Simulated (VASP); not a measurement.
Set up this calculation in VASP 6.6.1, as the native input.

| Item | Value |
| --- | --- |
| Task | single point |
| Functional | PBE |
| Potentials or basis | VASP PAW PBE potentials, release 64 (Ti_sv, Te) |
| Cutoff | 520 eV |
| k mesh | 6 × 6 × 1 |
| Occupations | fermi-dirac, width 0.02 eV |
| Spin | no spin polarisation |
| Dipole correction | yes |
| Further INCAR settings | ALGO = Normal; EDIFF = 1e-07; NBANDS = 19 |

The structure of TiTe2 lies in POSCAR:

```
TiTe2
1.0
    3.7605737696      0.0000000000      0.0000000000
   -1.8802868848      3.2567524173      0.0000000000
    0.0000000000      0.0000000000     31.5739865632
Ti Te
1 2
Direct
    0.3333333333      0.6666666667      0.2850447783
    0.6666666667      0.3333333333      0.3414181212
    0.6666666667      0.3333333333      0.2286714354
```

One way to write it, as run:

INCAR

```
SYSTEM = TiTe2
  ALGO = Normal
  DIPOL = 0.5 0.5 0.285
  EDIFF = 1E-7
  ENCUT = 520
  GGA = PE
  IDIPOL = 3
  ISIF = 2
  ISMEAR = -1
  LASPH = .TRUE.
  LCHARG = .FALSE.
  LDIPOL = .TRUE.
  LREAL = .FALSE.
  LWAVE = .FALSE.
  NBANDS = 19
  NELM = 100
  PREC = Accurate
  SIGMA = 0.02
```

KPOINTS

```
k-points
0
G
  6 6 1
  0 0 0
```

Potentials or basis: VASP PAW PBE potentials, release 64 (Ti_sv, Te).

Command:

```sh
$ cat potpaw_PBE.64/Ti_sv/POTCAR potpaw_PBE.64/Te/POTCAR > POTCAR
$ mpirun -np 1 vasp_std > vasp.out
```

Results of the run:

```
Largest force          : 0.014 eV/Å
Band gap on the k mesh : 0.22 eV (least direct gap 0.57 eV)
```

Caveat: spin-orbit coupling is left out, which moves the levels of the heavy elements.

Wall time 2.3 min on 1 thread of Intel(R) Xeon(R) Platinum 8375C CPU @ 2.90GHz (Ice Lake), on a shared host, peak memory 0.45 GiB.
